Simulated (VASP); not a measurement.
**SiO2: relaxation of cell and atoms with PBE**

The system is SiO2.

```
Si O
1.0
     0.00000    4.71643    7.35814
     2.35710    0.00000    7.35814
     2.35710    4.71643    0.00000
Si O
4 8
Direct
  0.56316 0.56316 0.93684
  0.31316 0.31316 0.68684
  0.68684 0.68684 0.31316
  0.93684 0.93684 0.56316
  0.62500 0.12500 0.62500
  0.62500 0.62500 0.12500
  0.62500 0.62500 0.62500
  0.12500 0.62500 0.62500
  0.18621 0.81379 0.18621
  0.81379 0.18621 0.81379
  0.43621 0.06379 0.43621
  0.06379 0.43621 0.06379
```

```
Program                : VASP 6.6.1
Task                   : relaxation of cell and atoms
Functional             : PBE
Potentials or basis    : VASP PAW PBE potentials, release 64 (Si, O)
Cutoff                 : 600 eV
k mesh                 : 6 × 6 × 6
Occupations            : gaussian, width 0.02 eV
Spin                   : no spin polarisation
Target pressure        : 3 GPa
Dipole correction      : no
Further INCAR settings : ALGO = Normal; EDIFF = 1e-06; IBRION = 2; EDIFFG = -0.008; NSW = 70; ISIF = 3
```

```yaml
Relaxed_volume: 13.68 Å³/atom
Relaxed_cell: a = 8.757 Å, b = 7.747 Å, c = 5.272 Å, α = 82.17°, β = 61.22°, γ = 36.61°
Space_group_after_relaxing_to_0.1_Å: Fddd (No. 70)
Energy_change_on_relaxing_the_run_minimises_the_enthalpy: -2.8 meV/atom
Ionic_steps: 12
Pressure_after_relaxing: 3.0 GPa
Largest_force_after_relaxing: 0.007 eV/Å
Band_gap_on_the_k_mesh: 5.75 eV
```

Forces in eV/Å, atoms in the order of the input:
```
Si   0.000  0.000 -0.005
Si   0.000  0.000 -0.005
Si   0.000  0.000  0.005
Si   0.000  0.000  0.005
O    0.000  0.000  0.000
O    0.000  0.000  0.000
O    0.000  0.000  0.000
O    0.000  0.000  0.000
O    0.000 -0.007  0.000
O    0.000  0.007  0.000
O    0.000 -0.007  0.000
O    0.000  0.007  0.000
```

Stress tensor (GPa, compression positive):
```
2.97 0.00 0.00
0.00 2.96 0.00
0.00 0.00 3.06
```

The path:
```
step  energy change (eV)  largest force (eV/Å)  pressure (GPa)  volume (Å³)
   1              0.0000                0.3562            5.00       163.60
   2             -0.0631                0.2001           -0.27       167.66
   3             -0.0477                0.1196            2.69       165.31
   4             -0.0453                0.0952            2.71       165.00
   5             -0.0407                0.1780            2.73       164.71
   6             -0.0375                0.1108            2.84       164.45
   7             -0.0296                0.0177            3.04       163.98
   8             -0.0314                0.0108            3.01       164.08
   9             -0.0316                0.0141            3.00       164.09
  10             -0.0320                0.0058            3.00       164.11
  11             -0.0332                0.0193            2.98       164.17
  12             -0.0333                0.0072            3.00       164.17
```

Final structure:
```cif
data_structure
_symmetry_space_group_name_H-M 'P 1'
_symmetry_Int_Tables_number 1
_cell_length_a 8.7568
_cell_length_b 7.7474
_cell_length_c 5.2719
_cell_angle_alpha 82.166
_cell_angle_beta 61.221
_cell_angle_gamma 36.614
_cell_volume 164.17
loop_
_atom_site_label
_atom_site_type_symbol
_atom_site_fract_x
_atom_site_fract_y
_atom_site_fract_z
_atom_site_occupancy
Si1 Si 0.56286 0.56286 0.93714 1
Si2 Si 0.31286 0.31286 0.68714 1
Si3 Si 0.68714 0.68714 0.31286 1
Si4 Si 0.93714 0.93714 0.56286 1
O1 O 0.62500 0.12500 0.62500 1
O2 O 0.62500 0.62500 0.12500 1
O3 O 0.62500 0.62500 0.62500 1
O4 O 0.12500 0.62500 0.62500 1
O5 O 0.18344 0.81656 0.18344 1
O6 O 0.81656 0.18344 0.81656 1
O7 O 0.43344 0.06656 0.43344 1
O8 O 0.06656 0.43344 0.06656 1
```

Levels at points of the mesh, in eV from the valence-band top:
```tsv
k point	band 28	band 29	band 30	band 31	band 32	band 33	band 34	band 35	band 36	band 37
(0.00, 0.00, 0.00)	-0.77	-0.56	-0.43	-0.01	0.00	5.75	8.35	8.35	8.73	8.77
(0.50, 0.00, 0.00)	-0.87	-0.58	-0.53	-0.30	-0.24	8.20	8.78	8.86	9.55	9.82
(0.50, 0.50, 0.00)	-0.77	-0.60	-0.60	-0.14	-0.14	6.90	6.90	8.79	8.79	9.33
(0.50, 0.00, 0.50)	-1.33	-0.86	-0.86	-0.26	-0.26	7.85	7.85	9.52	9.52	10.09
(0.00, 0.50, 0.50)	-1.22	-0.88	-0.88	-0.12	-0.12	8.13	8.13	9.12	9.12	9.87
```

Wall time 88 min on 1 thread of Oxide Virtual Turin-like Processor, with other jobs on the host, peak memory 0.6 GiB.

Caveat: the cell is relaxed towards a set pressure, so the run minimises the enthalpy, not the energy. A k mesh can miss the band edges.
